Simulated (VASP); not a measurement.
Write the native input for VASP 6.6.1 that does the following.

```yaml
Task: single point
Functional: PBE
Dispersion: D3(BJ)
Potentials_or_basis: VASP PAW PBE potentials, release 64 (W_sv, Se)
Cutoff: 400 eV
k_mesh: 9 × 9 × 1
Occupations: gaussian, width 0.02 eV
Spin: no spin polarisation
Dipole_correction: yes
Further_INCAR_settings: ALGO = Normal; EDIFF = 1e-06; NBANDS = 20; NELMDL = -8
```

The structure of WSe2 lies in POSCAR:

```
WSe2
1.0
    3.2860000000      0.0000000000      0.0000000000
   -1.6430000000      2.8457594768      0.0000000000
    0.0000000000      0.0000000000     32.0000000000
W Se
1 2
Direct
    0.0000000000      0.0000000000      0.5000000000
    0.3333333333      0.6666666667      0.5544531250
    0.3333333333      0.6666666667      0.4455468750
```

The input as run:

INCAR

```
SYSTEM = WSe2
ALGO = Normal
DIPOL = 0.5 0.5 0.500
EDIFF = 1E-6
ENCUT = 400
GGA = PE
GGA_COMPAT = .False.
IDIPOL = 3
ISIF = 2
ISMEAR = 0
IVDW = 12
LASPH = .True.
LCHARG = .False.
LDIPOL = .True.
LREAL = .False.
LWAVE = .False.
NBANDS = 20
NELM = 120
NELMDL = -8
PREC = Accurate
SIGMA = 0.02
```

KPOINTS

```
k-points
0
Gamma
  9 9 1
  0 0 0
```

Potentials or basis: VASP PAW PBE potentials, release 64 (W_sv, Se).

Launch:

```sh
$ cat potpaw_PBE.64/W_sv/POTCAR potpaw_PBE.64/Se/POTCAR > POTCAR
$ mpirun -np 1 vasp_std > vasp.out
```

Results of the run:

The largest force is 0.892 eV/Å, the band gap on the k mesh is 1.53 eV (least direct gap 1.78 eV) and the dispersion energy per atom is -0.333 eV.

Caveat: spin-orbit coupling is left out, which moves the levels of the heavy elements.

Run time: 95 s on 1 thread of Intel(R) Xeon(R) Processor (Emerald Rapids), on a shared host, peak memory 0.35 GiB.
